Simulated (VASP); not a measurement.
Set up this calculation in VASP 6.6.1, as the native input.

```
Task                   : single point
Functional             : PBE
Potentials or basis    : VASP PAW PBE potentials, release 64 (Ge_d, Al, S, Sr_sv)
Cutoff                 : 520 eV
k mesh                 : 4 × 4 × 4
Occupations            : fermi-dirac, width 0.0151 eV
Spin                   : no spin polarisation
Dipole correction      : no
Further INCAR settings : ALGO = Normal; EDIFF = 1e-06; NBANDS = 37
```

The structure of SrAl2GeS4 lies in POSCAR:

```
SrAl2GeS4
1.0
   -3.3430870000      3.3430870000      3.9252390000
    3.3430870000     -3.3430870000      3.9252390000
    3.3430870000      3.3430870000     -3.9252390000
Ge Al S Sr
1 2 4 1
Direct
    0.5000000000      0.5000000000      0.0000000000
    0.7500000000      0.2500000000      0.5000000000
    0.2500000000      0.7500000000      0.5000000000
    0.5323000000      0.5323000000      0.3766000000
    0.4677000000      0.8443000000      0.0000000000
    0.1557000000      0.1557000000      0.6234000000
    0.8443000000      0.4677000000      0.0000000000
    0.0000000000      0.0000000000      0.0000000000
```

These files were run (other wordings do the same):

INCAR

```
  ALGO = Normal
  EDIFF = 1E-6
  ENCUT = 520
  GGA = PE
  ISIF = 2
  ISMEAR = -1
  LASPH = T
  LCHARG = F
  LREAL = F
  LWAVE = F
  NBANDS = 37
  NELM = 100
  PREC = Accurate
  SIGMA = 0.0151
```

KPOINTS

```
k-points
0
Gamma
  4 4 4
```

Potentials or basis: VASP PAW PBE potentials, release 64 (Ge_d, Al, S, Sr_sv).

Command:

```sh
$ cat potpaw_PBE.64/Ge_d/POTCAR potpaw_PBE.64/Al/POTCAR potpaw_PBE.64/S/POTCAR potpaw_PBE.64/Sr_sv/POTCAR > POTCAR
$ mpirun -np 1 vasp_std > vasp.out
```

Results of the run:

| Quantity | Value |
| --- | --- |
| Pressure | 4.5 GPa |
| Largest force | 2.033 eV/Å |
| Band gap on the k mesh | zero (bands 27 and 28 overlap by 0.19 eV) |

Caveat: the cell stands under pressure; forces of over 1 eV/Å act on the atoms, so gaps and moduli don't describe the material at rest.

Run time: 120 s on 1 thread of AMD EPYC 7R13 Processor (Zen 3) (shared host), peak memory 0.33 GiB.
